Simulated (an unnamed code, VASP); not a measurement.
**One calculation of In, two programs**

INCAR

```
SYSTEM = In
PREC = Accurate ; ENCUT = 520
EDIFF = 1E-6 ; ISMEAR = -1
SIGMA = 0.1 ; LREAL = .FALSE.
LASPH = .TRUE. ; NELM = 60
ALGO = Normal ; ISIF = 2
LWAVE = .FALSE. ; LCHARG = .FALSE.
NBANDS = 12
```

File KPOINTS:

```
Automatic mesh
0
G
  13 13 13
  0 0 0
```

File POSCAR:

```
In
1.0
    0.0000000000      2.3072978333      2.3072978333
    2.3072978333      0.0000000000      2.3072978333
    2.3072978333      2.3072978333      0.0000000000
In
1
Direct
    0.0000000000      0.0000000000      0.0000000000
```

Input for the unnamed code:

```yaml
crystal:
  lattice:
    - [0.0, 2.3072978333, 2.3072978333]
    - [2.3072978333, 0.0, 2.3072978333]
    - [2.3072978333, 2.3072978333, 0.0]
  atoms:
    - { symbol: In, position: [0.0, 0.0, 0.0] }
hamiltonian:
  xc: lda
  pseudopotentials:
    kind: paw
    paw:
      In: "pseudopotentials/In.paw"
basis:
  ecutwfc: 420
  fft_grid_basis: typed
kpoints:
  mp_grid: { grid: [13, 13, 13], shift: [0, 0, 0] }
magnetization:
  spin_polarized: false
scf:
  occupations: { method: fermi_dirac, width: 0.1 }
  lower_state_search: "off"
output:
  stress: true
```

Alike in both runs: task single point; functional LDA; k mesh 13 × 13 × 13; occupations fermi-dirac, width 0.1 eV; no spin polarisation.

```csv
,VASP,unnamed code
version,VASP 6.6.1,unnamed code
potentials or method,"VASP PAW LDA potentials, release 64 (In_d), cutoff 520 eV","plane waves (420 eV) with PAW, scalar-relativistic"
valence electrons in the cell,13,13
```

```tsv
	VASP	unnamed code	unnamed code less VASP
pressure (GPa)	0.2	0.1	-0.04
```

LDA's correlation is that of Perdew and Zunger in VASP and of Perdew and Wang (1992) in the unnamed code.
